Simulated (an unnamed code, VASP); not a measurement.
# Ta2F: VASP beside the unnamed code

```xyz
3
Lattice="2.7568 0.0000 0.0000 0.0000 2.7568 0.0000 0.0000 0.0000 6.9777" Properties=species:S:1:pos:R:3 pbc="T T T"
Ta    0.0000    0.0000    2.1822
Ta    0.0000    0.0000    4.9783
F     0.0000    0.0000    0.0914
```

Alike in both runs: functional PBE; k mesh 6 × 6 × 4; occupations gaussian, width 0.1 eV; no spin polarisation.

The unnamed code relaxed the structure, and its values are those at the end. VASP's run is a single point on that final structure, the one shown.

|  | VASP | unnamed code |
| --- | --- | --- |
| version | VASP 6.6.1 | unnamed code |
| potentials or method | VASP PAW PBE potentials, release 64 (Ta_pv, F) | scalar-relativistic, plane waves, PAW |
| plane-wave cutoff (eV) | 520 | 420 |
| valence electrons in the cell | 29 | 33 |

|  | VASP | unnamed code | unnamed code less VASP |
| --- | --- | --- | --- |
| gap on the k mesh at the Fermi level (eV) | none | none | - |
| pressure (GPa) | 0.1 | 0.1 | -0.04 |
| rms of the force components (eV/Å) | 0.020 | 0.002 | -0.0187 |

A gap of «none» marks a metal or a gap that the smearing closes. The functional is the same, so the differences come from potentials, cutoffs and numerics. VASP's potentials hold 29 valence electrons a cell and the unnamed code's 33, so a difference there can come from the potentials and not from the codes.

The k mesh is coarse, so the values compare programs but aren't converged. Spin-orbit coupling is off throughout.

How long it took:

|  | VASP | unnamed code |
| --- | --- | --- |
| wall time | not given | 45 s |
| run on | 1 core | 1 thread |
| processor | Intel Xeon 6975P-C (Granite Rapids) | Intel Xeon Platinum 8488C (Sapphire Rapids) |
| launch command | `mpirun -np 1 vasp_std > vasp.out` | `dft run input.yaml --threads 1 --pin off --max-ram 2560MiB --backend cpu --events-out ev --progress --plain --runs-dir out` |

Each run was timed once on a shared host, so it is rough. The unnamed code's time covers its whole relaxation, of 14 steps. The unnamed code was a development build.
